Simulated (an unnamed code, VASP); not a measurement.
## TaN: VASP beside the unnamed code

INCAR

```
PREC = Accurate
ENCUT = 520
EDIFF = 1E-6
ISMEAR = 0
SIGMA = 0.1
LREAL = F
LASPH = T
NELM = 80
ALGO = Normal
ISIF = 2
LWAVE = F
LCHARG = F
NBANDS = 15
```

File KPOINTS:

```
regular mesh
0
Gamma
  9 9 6
```

Contents of POSCAR:

```
TaN
1.0
    2.9399421800      0.0000000000      0.0000000000
   -1.4699710900      2.5460646100      0.0000000000
    0.0000000000      0.0000000000      2.8901750800
Ta N
1 1
Direct
    0.0000000000      0.0000000000      0.5000000000
    0.6666666700      0.3333333300      0.0000000000
```

Input for the unnamed code:

```yaml
crystal:
  lattice:
    - [2.93994218, 0.0, 0.0]
    - [-1.46997109, 2.54606461, 0.0]
    - [0.0, 0.0, 2.89017508]
  atoms:
    - { symbol: Ta, position: [0.0, 0.0, 0.5] }
    - { symbol: "N", position: [0.66666667, 0.33333333, 0.0] }
basis:
  ecutwfc: 420
kpoints:
  mp_grid: { grid: [9, 9, 6] }
hamiltonian:
  xc: lda
  pseudopotentials: { kind: paw, paw: { folder: soft_1 } }
scf:
  occupations: { method: gaussian, width: 0.1 }
output:
  forces: true
  stress: true
  eigenvalues: true
```

Alike in both runs: task single point; functional LDA; k mesh 9 × 9 × 6; occupations gaussian, width 0.1 eV; no spin polarisation.

```csv
,VASP,unnamed code
version,VASP 6.6.1,unnamed code
potentials or method,"VASP PAW LDA potentials, release 64 (Ta_pv, N), cutoff 520 eV","scalar-relativistic, plane waves, PAW"
valence electrons in the cell,16,18
```

|  | VASP | unnamed code | unnamed code less VASP |
| --- | --- | --- | --- |
| gap on the k mesh at the Fermi level (eV) | none | none | - |
| pressure (GPa) | -11.1 | -12.9 | -1.77 |
| traceless stress, the component that is largest in VASP (GPa) | -2.16 | -2.30 | -0.139 |

LDA's correlation is that of Perdew and Zunger in VASP and of Perdew and Wang (1992) in the unnamed code. A gap of «none» marks a metal or a gap that the smearing closes. VASP's potentials hold 16 valence electrons a cell and the unnamed code's 18, so a difference there can come from the potentials and not from the codes.

The k mesh is coarse, so the values compare programs but aren't converged. Spin-orbit coupling is off throughout.

Run times:

|  | VASP | unnamed code |
| --- | --- | --- |
| wall time | not given | 0.62 s |
| run on | 1 core | 4 threads |
| processor | Intel Xeon Platinum 8259CL (Skylake/Cascade Lake) | Intel Xeon Platinum 8259CL (Skylake/Cascade Lake) |
| launch command | `mpirun -np 1 vasp_std > vasp.out` | `dft run input.yaml --threads 4 --pin off --max-ram 10240MiB --backend cpu --events-out ev --progress --plain --runs-dir out` |

Each time is that of a single run on a shared host, so it is rough. A run may also have computed things that aren't shown. The unnamed code was a development build.
